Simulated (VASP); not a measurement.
## TeWO: single point with HSE06

The system is TeWO, a slab with vacuum.

```
CELL_PARAMETERS angstrom
3.23642 0.00000 0.00000
-1.61821 2.80282 0.00000
0.00000 0.00000 30.64549
ATOMIC_POSITIONS crystal
W 0.33333 0.66667 0.30336
O 0.66667 0.33333 0.33734
Te 0.66667 0.33333 0.24035
```

This cell differs from its parent crystal: strain +2.0%.

```yaml
Program: VASP 6.6.1
Task: single point
Functional: HSE06
Potentials_or_basis: VASP PAW PBE potentials, release 64 (W_sv, O, Te)
Cutoff: 520 eV
k_mesh: 6 × 6 × 1
Occupations: gaussian, width 0.01 eV
Spin: no spin polarisation
```

* Largest force: 0.334 eV/Å
* Band gap on the k mesh: 1.05 eV (least direct gap 2.44 eV)

Forces in eV/Å, atoms in the order of the input:
```
W    0.000  0.000 -0.167
O    0.000  0.000 -0.167
Te   0.000  0.000  0.334
```

Levels at points of the mesh, in eV from the valence-band top:
| k point | band 10 | band 11 | band 12 | band 13 | band 14 | band 15 | band 16 | band 17 |
| --- | --- | --- | --- | --- | --- | --- | --- | --- |
| (0.00, 0.00, 0.00) | -4.80 | -1.61 | -1.61 | 0.00 | 2.65 | 2.65 | 2.77 | 3.51 |
| (0.50, 0.00, 0.00) | -5.76 | -3.50 | -2.07 | -1.47 | 1.22 | 2.38 | 2.94 | 4.43 |

Run time: 53 min on 1 thread of Intel(R) Xeon(R) Platinum 8259CL CPU @ 2.50GHz (Skylake/Cascade Lake), with other jobs on the host, peak memory 0.56 GiB.

Caveat: the cell differs from its parent crystal (strain +2.0%); the PAW data sets were made with another functional, which shifts forces and pressure a little; spin-orbit coupling is left out, which moves the levels of the heavy elements.
